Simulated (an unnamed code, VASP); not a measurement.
**Two plane-wave programs on KFeAs**

```
K As Fe
1.0
     3.80636    0.00000    0.00000
    -1.90318    3.29641    0.00000
     0.00000    0.00000   11.91575
K As Fe
2 2 2
Direct
  0.33330 0.66670 0.00000
  0.66660 0.33330 0.50000
  0.33330 0.66670 0.67090
  0.66660 0.33330 0.17090
  0.00000 0.00000 0.27420
  0.00000 0.00000 0.77420
```

Alike in both runs: task single point; functional PBEsol; k mesh 6 × 6 × 2; occupations fermi-dirac, width 0.0158 eV; no spin polarisation; Hubbard terms Fe d U = 6.0 eV.

|  | VASP | unnamed code |
| --- | --- | --- |
| version | VASP 6.6.1 | unnamed code |
| potentials or method | VASP PAW PBE potentials, release 64 (K_sv, As, Fe) | PAW plane waves |
| plane-wave cutoff (eV) | 600 | 420 |
| valence electrons in the cell | 44 | 80 |

```csv
,VASP,unnamed code,unnamed code less VASP
gap on the k mesh at the Fermi level (eV),none,none,-
pressure (GPa),0.3,-0.1,-0.45
"traceless stress, the component that is largest in VASP (GPa)",-3.85,-3.75,+0.103
rms of the force components (eV/Å),1.270,1.303,+0.0324
```

VASP's potentials were made for PBE, not for PBEsol. The programs project onto different local orbitals, so the same U acts differently, and such runs can settle in different states. Atom by atom the forces differ by 0.036 eV/Å (rms over components). A gap of «none» marks a metal or a gap that the smearing closes. VASP's potentials hold 44 valence electrons a cell and the unnamed code's 80, so a difference there can come from the potentials and not from the codes. The unnamed code's warnings: filled band counts differ across k points, structure snapped to symmetry.

How long it took:

- unnamed code: 15 s of wall time on 1 thread of an AMD EPYC 7R43 (Zen 3), started by `dft run input.yaml --threads 1 --pin off --max-ram 2560MiB --backend cpu --events-out ev --progress --plain --runs-dir out`.

Each time is that of a single run on a host shared with other jobs, which can slow it. A time includes anything else that the run computed. The unnamed code was a development build. These times show the scale of the cost.
